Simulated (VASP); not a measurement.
Runs of VASP 6.6.1 on CdAs2C. It takes space group P3m1 (No. 156, trigonal). Conventional cell: a = 3.035 Å, b = 3.035 Å, c = 9.248 Å, α = 90.00°, β = 90.00°, γ = 120.00°. Cd (site symmetry 3m) has 6 Cd at 3.03 Å and 4 As at 3.09 to 3.70 Å within 4.0 Å. Within 2.6 Å of C (site symmetry 3m) lie 4 As at 1.98 Å. Within 2.6 Å of As (site symmetry 3m) lie 3 C at 1.98 Å. As (site symmetry 3m) has 1 C at 1.98 Å within 2.6 Å. 

```csv
level,potentials or basis,k mesh,cutoff (eV),gap on the mesh (eV),pressure (GPa),largest force (eV/Å)
LDA,"VASP PAW LDA potentials, release 64 (Cd, C, As)",6 × 6 × 2,600,none,-2.8,0.15
r2SCAN,"VASP PAW PBE potentials, release 64 (Cd, C, As)",9 × 9 × 2,660,none,0.3,0.12
PBE,"VASP PAW PBE potentials, release 64 (Cd, C, As)",6 × 6 × 2,600,none,3.2,0.41
PBE,"VASP PAW PBE potentials, release 64 (Cd, C, As)",9 × 9 × 2,600,none,(a),0.50
```

Alike in all rows: task single point; no spin polarisation; cell as given; smearing fermi-dirac 0.02 eV.

Question: Fill in the values left out.

Answer: (a) 2.7.

Caveats: some runs use coarse meshes; the PAW data sets were made with another functional, which shifts forces and pressure a little (at least some runs).

A k mesh can miss the band edges, and the runs leave out spin-orbit coupling on As, Cd.

A gap of «none» marks levels without a gap at the run's occupations.

Wall times with 4 atoms in the input: LDA single point, 20 s; PBE single point (2 runs), 31 to 40 s each; r2SCAN single point, 3 min. They ran on one MPI rank of Intel Xeon (Emerald Rapids) or Intel Xeon 8481C. Launch command: `mpirun -np 1 vasp_std > vasp.out`. The times give a sense of scale, and aren't a controlled comparison. The hosts were shared with other jobs, which can slow a run.
